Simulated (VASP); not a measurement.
# Ga2GeSe2: single point with PBE

The system is Ga2GeSe2.

```
Ga Ge Se
1.0
     4.61464    0.00000    0.00000
     0.00000    4.61464    0.00000
     0.00000    0.00000    6.19485
Ga Ge Se
2 1 2
Cartesian
  0.0000 2.3073 1.4990
  2.3073 0.0000 4.6959
  2.3073 2.3073 0.0000
  0.0000 0.0000 0.0000
  2.3073 2.3073 3.0974
```

The cell was generated, and may not be a known phase.

```json
{"Program": "VASP 6.6.1", "Task": "single point", "Functional": "PBE", "Potentials or basis": "VASP PAW PBE potentials, release 64 (Ga_d, Ge_d, Se)", "Cutoff": "500 eV", "k mesh": "3 × 3 × 2", "Occupations": "gaussian, width 0.15 eV", "Spin": "no spin polarisation", "Dipole correction": "no", "Further INCAR settings": "ALGO = Normal; EDIFF = 1e-06; NBANDS = 34"}
```

| Property | Result |
| --- | --- |
| Pressure | 0.0 GPa |
| Largest force | 0.013 eV/Å |
| Band gap on the k mesh | zero (bands 26 and 27 overlap by 0.84 eV) |

Forces on the atoms (eV/Å):
```
Ga   0.000  0.000 -0.013
Ga   0.000  0.000  0.013
Ge   0.000  0.000  0.000
Se   0.000  0.000  0.000
Se   0.000  0.000  0.000
```

Stress tensor (GPa, compression positive):
```
-0.31  0.00  0.00
 0.00 -0.31  0.00
 0.00  0.00  0.54
```

Levels at points of the mesh, in eV from the Fermi level:
| k point | band 23 | band 24 | band 25 | band 26 | band 27 | band 28 | band 29 | band 30 |
| --- | --- | --- | --- | --- | --- | --- | --- | --- |
| (0.00, 0.00, 0.00) | -2.38 | -2.20 | -2.20 | -0.57 | 0.94 | 0.94 | 1.66 | 3.12 |
| (0.00, 0.00, 0.50) | -2.82 | -2.82 | -0.65 | -0.65 | 0.60 | 1.06 | 1.06 | 1.46 |

Wall time 26 s on 1 thread of Intel(R) Xeon(R) Processor (Emerald Rapids), on a shared host, peak memory 0.24 GiB.

Caveat: the k points lie up to 0.51 Å⁻¹ apart, too coarse for converged energies and pressures of a metal.
